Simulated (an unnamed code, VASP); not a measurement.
## One calculation of KF, two programs

Contents of INCAR:

```
PREC = Accurate
ENCUT = 600
EDIFF = 1E-6
ISMEAR = 0
SIGMA = 0.01
LREAL = F
LASPH = T
NELM = 120
ALGO = Normal
ISIF = 2
LWAVE = F
LCHARG = F
GGA = PS
NBANDS = 15
GGA_COMPAT = F
```

File KPOINTS:

```
regular mesh
0
Gamma
  8 8 8
```

POSCAR

```
KF
1.0
    0.0000000000      2.6544134050      2.6544134050
    2.6544134050      0.0000000000      2.6544134050
    2.6544134050      2.6544134050      0.0000000000
K F
1 1
Direct
    0.0000000000      0.0000000000      0.0000000000
    0.5000000000      0.5000000000      0.5000000000
```

Input for the unnamed code:

```yaml
crystal:
  lattice:
    - [0.0, 2.654413405, 2.654413405]
    - [2.654413405, 0.0, 2.654413405]
    - [2.654413405, 2.654413405, 0.0]
  atoms:
    - { symbol: K, position: [0.0, 0.0, 0.0] }
    - { symbol: F, position: [0.5, 0.5, 0.5] }
basis:
  ecutwfc: 420
kpoints:
  mp_grid: { grid: [8, 8, 8] }
hamiltonian:
  xc: pbesol
scf:
  occupations: { method: fixed }
output:
  forces: true
  stress: true
  eigenvalues: true
```

Alike in both runs: task single point; functional PBEsol; k mesh 8 × 8 × 8; no spin polarisation.

|  | VASP | unnamed code |
| --- | --- | --- |
| version | VASP 6.6.1 | unnamed code |
| potentials or method | VASP PAW PBE potentials, release 64 (K_sv, F) | scalar-relativistic, plane waves, PAW |
| plane-wave cutoff (eV) | 600 | 420 |
| occupations | gaussian, width 0.01 eV | fixed |
| valence electrons in the cell | 16 | 16 |

VASP gave:

| Property | Result |
| --- | --- |
| gap on the k mesh at the Fermi level (eV) | 6.13 |
| least direct gap on the mesh (eV) | 6.13 |
| pressure (GPa) | 0.0 |

Q: Estimate the unnamed code's values.

A: gap on the k mesh at the Fermi level (eV): 6.15; least direct gap on the mesh (eV): 6.15; pressure (GPa): 0.0.

VASP's potentials were made for PBE, not for PBEsol.

Cost of the runs:

- unnamed code: 1.8 s of wall time on 1 thread of an Arm Neoverse N1, started by `dft run input.yaml --threads 1 --pin off --max-ram 2048MiB --backend cpu --events-out ev --progress --plain --runs-dir out`.

Each time is that of a single run on a host shared with other jobs, which can slow it. A time includes anything else that the run computed. The unnamed code was a development build. These times show the scale of the cost.
